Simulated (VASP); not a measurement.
# Zn4SeS3 (P3m1) in VASP: a series of runs, part 2 of 2

VASP 6.6.1. Earlier steps stand in the parts before.

## (4) Single point, PBE

This run uses another cell than the first one, of 21.00 Å³/atom.

Contents of INCAR:

```
ALGO = Normal ; EDIFF = 1E-7
ENCUT = 520 ; GGA = PE
ISIF = 2 ; ISMEAR = 0
LASPH = T ; LCHARG = F
LREAL = F ; LWAVE = F
NBANDS = 46 ; NELM = 80
PREC = Accurate ; SIGMA = 0.02
```

Contents of KPOINTS:

```
k-points
0
Gamma
  12 12 2
```

Contents of POSCAR:

```
Zn4SeS3
1.0
    3.8952319121     -0.0000000289      0.0000000000
   -1.9476159311      3.3733698039      0.0000000000
    0.0000000000      0.0000000000     12.7871985000
Zn Se S
4 1 3
Direct
    0.6666666667      0.3333333333      0.0000430000
    0.6666666667      0.3333333333      0.5113190000
    0.0000000000      0.0000000000      0.2443610000
    0.0000000000      0.0000000000      0.7552170000
    0.0000000000      0.0000000000      0.4385320000
    0.6666666667      0.3333333333      0.1849940000
    0.6666666667      0.3333333333      0.6953930000
    0.0000000000      0.0000000000      0.9401410000
```

Potentials or basis: VASP PAW PBE potentials, release 64 (Zn, Se, S).

Launch:

```
> cat potpaw_PBE.64/Zn/POTCAR potpaw_PBE.64/Se/POTCAR potpaw_PBE.64/S/POTCAR > POTCAR
> mpirun -np 1 vasp_std > vasp.out
```

OUTCAR:

```text
EDIFF = 1E-7
   ENCUT = 520
   GGA = PE
   ISIF = 2
   ISMEAR = 0
   LASPH = T
   LREAL = F
   NELM = 80
   PREC = Accurate

 ion  position               nearest neighbor table
   1  0.667  0.333  0.000-   6 2.37   8 2.38   8 2.38   8 2.38
   2  0.667  0.333  0.511-   7 2.35   5 2.43   5 2.43   5 2.43
   3  0.000  0.000  0.244-   6 2.37   6 2.37   6 2.37   5 2.48
   4  0.000  0.000  0.755-   8 2.36   7 2.38   7 2.38   7 2.38
   5  0.000  0.000  0.439-   2 2.43   2 2.43   2 2.43   3 2.48
   6  0.667  0.333  0.185-   1 2.37   3 2.37   3 2.37   3 2.37
   7  0.667  0.333  0.695-   2 2.35   4 2.38   4 2.38   4 2.38
   8  0.000  0.000  0.940-   4 2.36   1 2.38   1 2.38   1 2.38

  LATTYP: Found a hexagonal cell.
 ALAT       =     3.8952319121
 C/A-ratio  =     3.2827823320

  Lattice vectors:

 A1 = (   3.8952319121,  -0.0000000289,   0.0000000000)
 A2 = (  -1.9476159311,   3.3733698039,   0.0000000000)
 A3 = (   0.0000000000,   0.0000000000,  12.7871985000)

Analysis of symmetry for initial positions (statically):
=====================================================================
 Subroutine PRICEL returns:
 Original cell was already a primitive cell.

 Routine SETGRP: Setting up the symmetry group for a
 hexagonal supercell.

 Subroutine GETGRP returns: Found  6 space group operations
 (whereof  6 operations were pure point group operations)
 out of a pool of 24 trial point group operations.

The static configuration has the point symmetry C_3v.

Analysis of symmetry for dynamics (positions and initial velocities):
=====================================================================
 Subroutine PRICEL returns:
 Original cell was already a primitive cell.

 Routine SETGRP: Setting up the symmetry group for a
 hexagonal supercell.

 Subroutine GETGRP returns: Found  6 space group operations
 (whereof  6 operations were pure point group operations)
 out of a pool of 24 trial point group operations.

The dynamic configuration has the point symmetry C_3v.

 Subroutine INISYM returns: Found  6 space group operations
 (whereof  6 operations are pure point group operations),
 and found     1 'primitive' translations

----------------------------------------------------------------------------------------

                                     Primitive cell

  volume of cell :     168.0245

  direct lattice vectors                    reciprocal lattice vectors
     3.895231912 -0.000000029  0.000000000     0.256724125  0.148219740  0.000000000
    -1.947615931  3.373369804  0.000000000     0.000000002  0.296439484  0.000000000
     0.000000000  0.000000000 12.787198500     0.000000000  0.000000000  0.078203212

  length of vectors
     3.895231912  3.895231912 12.787198500     0.296439484  0.296439484  0.078203212

  position of ions in fractional coordinates (direct lattice)
     0.666666667  0.333333333  0.000043000
     0.666666667  0.333333333  0.511319000
     0.000000000  0.000000000  0.244361000
     0.000000000  0.000000000  0.755217000
     0.000000000  0.000000000  0.438532000
[... 44 lines left out ...]
  0.083333  0.000000  0.000000      6.000000
  0.166667  0.000000  0.000000      6.000000
  0.250000  0.000000  0.000000      6.000000
  0.333333  0.000000  0.000000      6.000000
  0.416667  0.000000  0.000000      6.000000
[... 16 lines left out ...]
  0.250000  0.000000  0.500000      6.000000
  0.333333  0.000000  0.500000      6.000000
 [... further k-points ...]
   k-points           NKPTS =     38   k-points in BZ     NKDIM =     38   number of bands    NBANDS=     46
   number of dos      NEDOS =    301   number of ions     NIONS =      8
   total plane-waves  NPLWV =  86400
   dimension x,y,z NGX =    30 NGY =   30 NGZ =   96
   dimension x,y,z NGXF=    60 NGYF=   60 NGZF=  192
   ions per type =               4   1   3
   NGX,Y,Z   is equivalent  to a cutoff of  12.80, 12.80, 12.48 a.u.
   NGXF,Y,Z  is equivalent  to a cutoff of  25.61, 25.61, 24.96 a.u.
 SYSTEM =  unknown system
   PREC   = accura    normal or accurate (medium, high low for compatibility)
   ISTART =      0    job   : 0-new  1-cont  2-samecut
   ICHARG =      2    charge: 1-file 2-atom 10-const
   ISPIN  =      1    spin polarized calculation?
   LNONCOLLINEAR =      F non collinear calculations
   LSORBIT =      F    spin-orbit coupling
   LASPH  =      T    aspherical Exc in radial PAW
   ENCUT  =  520.0 eV  38.22 Ry    6.18 a.u.   7.24  7.24 23.78*2*pi/ulx,y,z
   NELM   =     80;   NELMIN=  2; NELMDL= -5     # of ELM steps
   EDIFF  = 0.1E-06   stopping-criterion for ELM
   LREAL  =      F    real-space projection
   EDIFFG = 0.1E-05   stopping-criterion for IOM
   NSW    =      0    number of steps for IOM
   IBRION =     -1    ionic relax: 0-MD 1-quasi-New 2-CG
   NFREE  =      0    steps in history (QN), initial steepest desc. (CG)
   ISIF   =      2    stress and relaxation
   ISYM   =      2    0-nonsym 1-usesym 2-fastsym
   POTIM  = 0.5000    time-step for ionic-motion
   TEBEG  =    0.0;   TEEND  =   0.0 temperature during run
   PSTRESS=    0.0 pullay stress
   NELECT =      72.0000    total number of electrons
   NUPDOWN=      -1.0000    fix difference up-down
   EMIN   =  10.00;   EMAX   =-10.00  energy-range for DOS
   EFERMI =   0.00;   METHOD = LEGACY
   ISMEAR =     0;   SIGMA  =   0.02  broadening in eV -4-tet -1-fermi 0-gaus
   EFERMI_NEDOS =   21; number of points for ismear=-14 and -15
   IALGO  =     38    algorithm
   IMIX   =      4    mixing-type and parameters
     AMIX     =   0.40;   BMIX     =  1.00
     AMIX_MAG =   1.60;   BMIX_MAG =  1.00
  volume/ion in A,a.u.               =      21.00       141.74
  Fermi-wavevector in a.u.,A,eV,Ry     =   1.234226  2.332349 20.725950  1.523314
  Thomas-Fermi vector in A             =   2.368925
   LORBIT       =      0    0 simple, 1 ext, 2 COOP (PROOUT), +10 PAW based schemes
   GGA     = PE    functional components
   LHFCALC =     F    Hartree Fock is set to
   AEXX    =    0.0000 exact exchange contribution
   IVDW    =     0    specifies the selected vdW correction
   LEPSILON=     F    determine dielectric tensor
   LRPA    =     F    only Hartree local field effects (RPA)
 non-spin polarized calculation
 Gauss-broadening in eV      SIGMA  =   0.02
  energy-cutoff  :      520.00
  volume of cell :      168.02
 maximum number of plane-waves:      4548
 NGX is ok and might be reduce to    30

 number of electron      72.0000025 magnetization

 Free energy of the ion-electron system (eV)
  ---------------------------------------------------
  ext. energy  EPLUGINS =         0.00000000
  ---------------------------------------------------
  free energy    TOTEN  =       -26.48935842 eV

  energy without entropy =      -26.48935842  energy(sigma->0) =      -26.48935842

 E-fermi :   2.2011     XC(G=0):  -9.4246

 val. band max:        2.0627305742   @ k =   0.0000   0.0000   0.0000
 cond. band min:       3.5738803929   @ k =   0.0000   0.0000   0.0000
 fundamental gap:      1.5111498188
 Fermi energy:         2.2011286411

 k-point     1 :       0.0000    0.0000    0.0000
  band No.  band energies     occupation
      1     -11.2638      2.00000
      2     -10.8879      2.00000
      3     -10.8498      2.00000
      4     -10.4114      2.00000
      5      -4.5781      2.00000
      6      -4.5768      2.00000
[... 1165 lines left out ...]
     45       9.0373      0.00000
     46       9.0770      0.00000

 [... further k-points ...]

------------------------ aborting loop because EDIFF is reached ----------------------------------------

  FORCE on cell =-STRESS in cart. coord.  units (eV):
  Direction    XX          YY          ZZ          XY          YZ          ZX
  --------------------------------------------------------------------------------------
  -------------------------------------------------------------------------------------
  Total        0.1696327      0.1696327      0.1878006     -0.0000000      0.0000000      0.0000000
  in kB        1.6175123      1.6175123      1.7907499     -0.0000000      0.0000000      0.0000000
  external PRESSURE =       1.6752581 kB  Pullay stress =       0.0000000 kB

 VOLUME and BASIS-vectors are now :
 -----------------------------------------------------------------------------
  energy-cutoff  :      520.00
  volume of cell :      168.02
      direct lattice vectors                 reciprocal lattice vectors
     3.895231912 -0.000000029  0.000000000     0.256724125  0.148219740  0.000000000
    -1.947615931  3.373369804  0.000000000     0.000000002  0.296439484  0.000000000
     0.000000000  0.000000000 12.787198500     0.000000000  0.000000000  0.078203212

 POSITION                                       TOTAL-FORCE (eV/Angst)
 -----------------------------------------------------------------------------------
      1.94762      1.12446      0.00055        -0.000000      0.000000     -0.001329
      1.94762      1.12446      6.53834         0.000000      0.000000      0.001165
      0.00000      0.00000      3.12469         0.000000     -0.000000     -0.003333
      0.00000      0.00000      9.65711         0.000000      0.000000     -0.000881
      0.00000      0.00000      5.60760         0.000000     -0.000000     -0.003149
      1.94762      1.12446      2.36555        -0.000000     -0.000000      0.001075
      1.94762      1.12446      8.89213        -0.000000      0.000000      0.004748
      0.00000      0.00000     12.02177         0.000000      0.000000      0.001704
 -----------------------------------------------------------------------------------
    total drift:                               -0.000001     -0.000000     -0.001137

  FREE ENERGIE OF THE ION-ELECTRON SYSTEM (eV)
  ---------------------------------------------------
  free  energy   TOTEN  =       -26.4893584174 eV

  energy  without entropy=      -26.4893584174  energy(sigma->0) =      -26.48935842
```

Wall time 3.9 min (1 thread of AMD EPYC 9R14 (Zen 4), shared host); peak memory 0.4 GiB.

Results:

* Free energy: -26.4894 eV
* Pressure: 0.2 GPa
* Largest force: 0.005 eV/Å
* Band gap on the k mesh: 1.51 eV

Forces on the atoms (eV/Å):
```
Zn   0.000  0.000 -0.001
Zn   0.000  0.000  0.001
Zn   0.000  0.000 -0.003
Zn   0.000  0.000 -0.001
Se   0.000  0.000 -0.003
S    0.000  0.000  0.001
S    0.000  0.000  0.005
S    0.000  0.000  0.002
```

Levels at points of the mesh, in eV from the valence-band top:
```tsv
k point	band 32	band 33	band 34	band 35	band 36	band 37	band 38	band 39	band 40	band 41
(0.00, 0.00, 0.00)	-0.70	-0.70	-0.41	0.00	0.00	1.51	2.49	2.84	3.22	5.84
(0.50, 0.00, 0.00)	-1.98	-1.96	-1.73	-1.71	-1.00	3.03	3.06	3.24	3.67	4.66
(0.00, 0.00, 0.50)	-1.04	-0.64	-0.64	-0.01	-0.01	2.39	2.43	2.54	3.00	5.68
(0.50, 0.00, 0.50)	-2.20	-1.75	-1.55	-1.53	-1.07	2.97	2.97	3.26	3.45	5.17
```

A k mesh can miss the band edges.
